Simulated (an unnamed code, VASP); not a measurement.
# Tc in VASP and in the unnamed code

```
Tc
1.0
     2.68454    0.00000    0.00000
    -1.34227    2.32488    0.00000
     0.00000    0.00000    4.30898
Tc
2
Cartesian
  0.0000 1.5499 1.0772
  1.3423 0.7750 3.2317
```

Change from the starting cell: volume scaled by 0.9405.

Alike in both runs: task single point; functional LDA; k mesh 17 × 17 × 9; occupations fermi-dirac, width 0.08 eV; no spin polarisation.

|  | VASP | unnamed code |
| --- | --- | --- |
| version | VASP 6.6.1 | unnamed code |
| potentials or method | VASP PAW LDA potentials, release 64 (Tc_pv), cutoff 520 eV | all-electron LAPW, scalar-relativistic |

|  | VASP | unnamed code | unnamed code less VASP |
| --- | --- | --- | --- |
| pressure (GPa) | 8.9 | 8.8 | -0.09 |
| traceless stress, the component that is largest in VASP (GPa) | -1.11 | -1.09 | +0.021 |

LDA's correlation is that of Perdew and Zunger in VASP and of Perdew and Wang (1992) in the unnamed code. The unnamed code ran all-electron here, and VASP with PAW potentials.

Time and hardware:

- unnamed code: 41 s of wall time on 1 thread of an Intel Xeon Platinum 8375C (Ice Lake), started by `dft run input.yaml --threads 1 --pin off --max-ram 3072MiB --backend cpu --events-out ev --progress --plain --runs-dir out`.

Each time is that of a single run on a shared host, so it is rough. A time includes anything else that the run computed. The unnamed code was a development build.
